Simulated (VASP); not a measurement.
Input of a VASP 6.6.1 run:

The input INCAR:

```
SYSTEM = Rh
ALGO = Normal
EDIFF = 1E-6
ENCUT = 500
GGA = PS
GGA_COMPAT = .False.
ISIF = 2
ISMEAR = 0
LASPH = .True.
LCHARG = .False.
LREAL = .False.
LWAVE = .False.
NBANDS = 30
NELM = 120
PREC = Accurate
SIGMA = 0.1
```

Contents of KPOINTS:

```
k-points
0
Gamma
  6 6 4
  0 0 0
```

The input POSCAR:

```
Rh
1.0
    3.5014185697      0.0000000000      0.0000000000
   -1.7507092849      3.0323174307      0.0000000000
    0.0000000000      0.0000000000      3.9724765768
Rh
3
Direct
    0.2254000000      0.0000000000      0.3333333333
    0.0000000000      0.2254000000      0.6666666667
    0.7746000000      0.7746000000      0.0000000000
```

Potentials or basis: VASP PAW PBE potentials, release 64 (Rh_pv).

Run with:

```console
$ cat potpaw_PBE.64/Rh_pv/POTCAR > POTCAR
$ mpirun -np 1 vasp_std > vasp.out
```

(1) Estimate the band gap on the k mesh.

(2) What does it give for the largest force?

(3) Predict the pressure.

Results:

(1) zero (an odd number of electrons rules out a gap without spin polarisation).

(2) 21.617 eV/Å.

(3) 132.1 GPa.

Caveat: the k points lie up to 0.40 Å⁻¹ apart, too coarse for converged energies and pressures of a metal; atoms lie so close that the PAW spheres overlap strongly, which falsifies energies and pressures; the PAW data sets were made with another functional, which shifts forces and pressure a little.

Cost: the PBEsol single point behind this (3 atoms in its input) needed 24 s of wall time on one MPI rank of Intel Xeon 8481C. The host was shared with other jobs.
